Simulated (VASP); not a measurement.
Input of a VASP 6.6.1 run:

The input INCAR:

```
PREC = Accurate
ENCUT = 520
EDIFF = 1E-8
ISMEAR = -1
SIGMA = 0.08
LREAL = False
LASPH = True
NELM = 120
ALGO = Normal
ISIF = 2
LWAVE = False
LCHARG = False
GGA = PE
LEFG = True
NBANDS = 9
GGA_COMPAT = False
```

Contents of KPOINTS:

```
regular mesh
0
Gamma
  13 13 13
```

POSCAR

```
Be
1.0
    0.0367270264      2.4668319366      2.4668319366
    2.4668319366      0.0367270264      2.4668319366
    2.4668319366      2.4668319366      0.0367270264
Be
2
Direct
    0.0000000000      0.0000000000      0.0000000000
    0.2500000000      0.2500000000      0.2500000000
```

Potentials or basis: VASP PAW PBE potentials, release 64 (Be).

Run with:

```bash
$ cat potpaw_PBE.64/Be/POTCAR > POTCAR
$ mpirun -np 1 vasp_std > vasp.out
```

**Question.** What does it give for the band gap on the k mesh?

**Answer.** Zero (bands 2 and 3 overlap by 6.05 eV).

**Question.** Predict the pressure.

**Answer.** 0.0 GPa.

Stress tensor (GPa, compression positive):
```
 0.04 -0.22 -0.22
-0.22  0.04 -0.22
-0.22 -0.22  0.04
```

Caveat: the cell differs from its parent crystal (equal xy, yz and zx shear strains of +1.5 %); without QUAD_EFG the Cq values of the log hold for a quadrupole moment of 1 mb, not for the nuclei.

Timing: the VASP run behind this (2 atoms in its input) needed 52 s on one MPI rank of Intel Xeon 8481C. The host was shared with other jobs.
